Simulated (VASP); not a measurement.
**Mo6Cl: single point with LDA**

System: Mo6Cl, a slab with vacuum.

```xyz
7
Lattice="4.4001 0.0000 0.0000 -2.2001 3.8106 0.0000 0.0000 0.0000 21.2006" Properties=species:S:1:pos:R:3 pbc="T T T"
Mo    2.2001    1.2702    4.0000
Mo    0.0000    2.5404    4.8982
Mo    0.0000    0.0000    5.7963
Mo    2.2001    1.2702    6.6238
Mo    0.0000    2.5404    7.4258
Mo    0.0000    0.0000    8.2006
Cl    2.2001    0.0000   10.0606
```

| Property | Result |
| --- | --- |
| Program | VASP 6.6.1 |
| Task | single point |
| Functional | LDA |
| Potentials or basis | VASP PAW LDA potentials, release 64 (Mo_sv, Cl) |
| Cutoff | 400 eV |
| k mesh | 6 × 6 × 1 |
| Occupations | gaussian, width 0.1 eV |
| Spin | collinear spin |
| Starting moments | [0.0, 0.0, 0.0, 0.0, 0.0, 0.0, 1.0] μB |
| Dipole correction | yes |
| Further INCAR settings | ALGO = Normal; EDIFF = 1e-06; NBANDS = 58; NELMDL = -8 |

- Largest force: 2.120 eV/Å
- Net moment: 0.00 μB per cell
- Valence electrons inside the program's atomic spheres: Mo 12.43, 12.61, 12.68, 12.62, 12.66, 12.54; Cl 5.01

Forces on the atoms (eV/Å):
```
Mo   0.000  0.020  1.786
Mo   0.000 -0.020 -0.663
Mo   0.000  0.153 -1.597
Mo   0.000 -0.009 -0.784
Mo   0.000  0.260  0.863
Mo   0.000  0.099  2.118
Cl   0.000 -0.503 -1.723
```

Levels at points of the mesh, in eV from the Fermi level:
Spin up:
```
           k point  band 44  band 45  band 46  band 47  band 48  band 49
(0.00, 0.00, 0.00)    -1.26    -1.01    -0.67     0.62     1.22     1.25
(0.50, 0.00, 0.00)    -0.54    -0.08     0.01     0.16     0.58     1.11
(0.00, 0.50, 0.00)    -0.35     0.02     0.08     0.13     0.49     0.89
```
Spin down:
```
           k point  band 44  band 45  band 46  band 47  band 48  band 49
(0.00, 0.00, 0.00)    -1.26    -1.01    -0.67     0.62     1.22     1.25
(0.50, 0.00, 0.00)    -0.54    -0.08     0.01     0.16     0.58     1.11
(0.00, 0.50, 0.00)    -0.35     0.02     0.08     0.13     0.49     0.89
```

Run time: 32 min on 1 thread of Intel Xeon 8259CL (shared host), peak memory 0.43 GiB.
